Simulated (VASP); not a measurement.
Write the native input for VASP 6.6.1 that does the following.

| Item | Value |
| --- | --- |
| Task | single point |
| Functional | PBE |
| Potentials or basis | VASP PAW PBE potentials, release 64 (Hf_pv) |
| Cutoff | 500 eV |
| k mesh | 16 × 16 × 16 |
| Occupations | gaussian, width 0.05 eV |
| Spin | no spin polarisation |
| Dipole correction | no |
| Further INCAR settings | ALGO = Normal; EDIFF = 1e-06; NBANDS = 11 |

The structure of Hf lies in POSCAR:

```
Hf
1.0
    0.0000000000      2.2412558393      2.2412558393
    2.2412558393      0.0000000000      2.2412558393
    2.2412558393      2.2412558393      0.0000000000
Hf
1
Direct
    0.0000000000      0.0000000000      0.0000000000
```

This isn't the form of Hf at room conditions, which is hcp.

One way to write it, as run:

INCAR

```
PREC = Accurate ; ENCUT = 500
EDIFF = 1E-6 ; ISMEAR = 0
SIGMA = 0.05 ; LREAL = F
LASPH = T ; NELM = 120
ALGO = Normal ; ISIF = 2
LWAVE = F ; LCHARG = T
GGA = PE ; LELF = T
LVHAR = T ; NBANDS = 11
GGA_COMPAT = F
```

KPOINTS

```
regular mesh
0
Gamma
  16 16 16
```

Potentials or basis: VASP PAW PBE potentials, release 64 (Hf_pv).

Command:

```bash
$ cat potpaw_PBE.64/Hf_pv/POTCAR > POTCAR
$ mpirun -np 1 vasp_std > vasp.out
```

It gave:

| Item | Value |
| --- | --- |
| Pressure | -0.3 GPa |
| Band gap on the k mesh | zero (bands 5 and 6 overlap by 1.79 eV) |

Caveat: spin-orbit coupling is left out, which moves the levels of the heavy elements.

Wall time 30 s on 1 thread of Intel Xeon 8259CL (shared host), peak memory 0.16 GiB.
